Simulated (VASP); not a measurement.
Wanted: the native input for a VASP 6.6.1 run.

```
Task                   : single point
Functional             : PBE
Potentials or basis    : VASP PAW PBE potentials, release 64 (Os, H)
Cutoff                 : 520 eV
k mesh                 : 4 × 3 × 4
Occupations            : fermi-dirac, width 0.15 eV
Spin                   : no spin polarisation
Dipole correction      : no
Further INCAR settings : ALGO = Normal; EDIFF = 1e-06; NBANDS = 60
```

The structure of HOs12 (a cell with a defect) lies in POSCAR:

```
HOs12
1.0
    5.4800000000      0.0000000000      0.0000000000
   -4.1100000000      7.1187290000      0.0000000000
    0.0000000000      0.0000000000      4.3264600000
Os H
12 1
Direct
   -0.0016806816      0.0055206484     -0.0046227170
    0.1657269004      0.2120884220      0.5121276979
    0.0006168535      0.3350317170     -0.0007858619
    0.1765706219      0.5562790773      0.4993227720
   -0.0069782542      0.6771433496      0.0159252599
    0.1665997915      0.8870965590      0.4977972754
    0.5040742725     -0.0037647170     -0.0011094521
    0.6695008018      0.2146872005      0.4884362735
    0.4821217670      0.3327560299      0.0130591754
    0.6786836968      0.5622351968      0.5087300010
    0.5051824716      0.6703162882     -0.0242692640
    0.6610785495      0.8837251706      0.4936368301
    0.7873823440      0.4608406922      0.8001229643
```

The input as run:

INCAR

```
  ALGO = Normal
  EDIFF = 1E-6
  ENCUT = 520
  GGA = PE
  ISIF = 2
  ISMEAR = -1
  LASPH = True
  LCHARG = True
  LELF = True
  LREAL = False
  LVHAR = True
  LWAVE = False
  NBANDS = 60
  NELM = 80
  PREC = Accurate
  SIGMA = 0.15
```

KPOINTS

```
k-points
0
Gamma
  4 3 4
```

Potentials or basis: VASP PAW PBE potentials, release 64 (Os, H).

The run is started by

```console
$ cat potpaw_PBE.64/Os/POTCAR potpaw_PBE.64/H/POTCAR > POTCAR
$ mpirun -np 1 vasp_std > vasp.out
```

It gave:

```
Pressure               : 14.8 GPa
Largest force          : 2.241 eV/Å
Band gap on the k mesh : zero (an odd number of electrons rules out a gap without spin polarisation)
```

Caveat: the k points lie up to 0.36 Å⁻¹ apart, too coarse for converged energies and pressures of a metal; spin-orbit coupling is left out, which moves the levels of the heavy elements.

It took 7.5 min on 1 thread of Intel(R) Xeon(R) Processor (Emerald Rapids) (shared host), peak memory 0.38 GiB.
